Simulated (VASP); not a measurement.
# F2: single point with PBEsol

The system is F2, in a box.

```
CELL_PARAMETERS angstrom
10.00000 0.00000 0.00000
0.00000 10.50000 0.00000
0.00000 0.00000 11.00000
ATOMIC_POSITIONS crystal
F 0.50000 0.50000 0.43648
F 0.50000 0.50000 0.56352
```

| Property | Result |
| --- | --- |
| Program | VASP 6.6.1 |
| Task | single point |
| Functional | PBEsol |
| Potentials or basis | VASP PAW PBE potentials, release 64 (F) |
| Cutoff | 600 eV |
| k mesh | 2 × 2 × 2 |
| Occupations | gaussian, width 0.01 eV |
| Spin | no spin polarisation |
| Dipole correction | no |
| Further INCAR settings | ALGO = Normal; EDIFF = 1e-06; NBANDS = 14 |

* Largest force: 0.442 eV/Å
* Gap between the frontier levels: 3.67 eV

Forces on the atoms (eV/Å):
```
F    0.000  0.000 -0.442
F    0.000  0.000  0.442
```

Levels at points of the mesh, in eV from the valence-band top:
| k point | band 5 | band 6 | band 7 | band 8 | band 9 | band 10 |
| --- | --- | --- | --- | --- | --- | --- |
| (0.00, 0.00, 0.00) | -3.56 | 0.00 | 0.00 | 3.67 | 8.98 | 10.21 |
| (0.50, 0.00, 0.00) | -3.56 | 0.00 | 0.00 | 3.67 | 9.23 | 9.53 |
| (0.00, 0.50, 0.00) | -3.56 | 0.00 | 0.00 | 3.67 | 9.19 | 9.51 |
| (0.50, 0.50, 0.00) | -3.56 | 0.00 | 0.00 | 3.67 | 9.41 | 9.80 |
| (0.00, 0.00, 0.50) | -3.56 | 0.00 | 0.00 | 3.67 | 9.17 | 9.47 |
| (0.50, 0.00, 0.50) | -3.56 | 0.00 | 0.00 | 3.67 | 9.39 | 9.78 |
| (0.00, 0.50, 0.50) | -3.56 | 0.00 | 0.00 | 3.67 | 9.35 | 9.74 |
| (0.50, 0.50, 0.50) | -3.56 | 0.00 | 0.00 | 3.67 | 9.55 | 10.01 |

Wall time 3.9 min on 1 thread of Intel Xeon 8481C, on a shared host, peak memory 1.1 GiB.

Caveat: the PAW data sets were made with another functional, which shifts forces and pressure a little.
